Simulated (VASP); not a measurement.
Set up this calculation in VASP 6.6.1, as the native input.

```yaml
Task: single point
Functional: PBE
Potentials_or_basis: VASP PAW PBE potentials, release 64 (C)
Cutoff: 600 eV
k_mesh: 12 × 12 × 12
Occupations: gaussian, width 0.02 eV
Spin: no spin polarisation
Dipole_correction: no
Further_INCAR_settings: ALGO = Normal; EDIFF = 1e-06; NBANDS = 11
```

The structure of C lies in POSCAR:

```
C
1.0
    0.0000000000      1.8033929423      1.8033929423
    1.8033929423      0.0000000000      1.8033929423
    1.8033929423      1.8033929423      0.0000000000
C
2
Direct
    0.0000000000      0.0000000000      0.0000000000
    0.2500000000      0.2500000000      0.2500000000
```

The input as run:

INCAR

```
PREC = Accurate
ENCUT = 600
EDIFF = 1E-6
ISMEAR = 0
SIGMA = 0.02
LREAL = False
LASPH = True
NELM = 120
ALGO = Normal
ISIF = 2
LWAVE = False
LCHARG = False
GGA = PE
NBANDS = 11
GGA_COMPAT = False
```

KPOINTS

```
Automatic mesh
0
Gamma
  12 12 12
```

Potentials or basis: VASP PAW PBE potentials, release 64 (C).

Run with:

```console
$ cat potpaw_PBE.64/C/POTCAR > POTCAR
$ mpirun -np 1 vasp_std > vasp.out
```

Results of the run:

The pressure is -12.1 GPa and the band gap on the k mesh is 4.08 eV (least direct gap 5.50 eV).

Caveat: the cell stands under tension.

It took 11 s on 1 thread of Intel Xeon 8481C, on a shared host, peak memory 0.12 GiB.
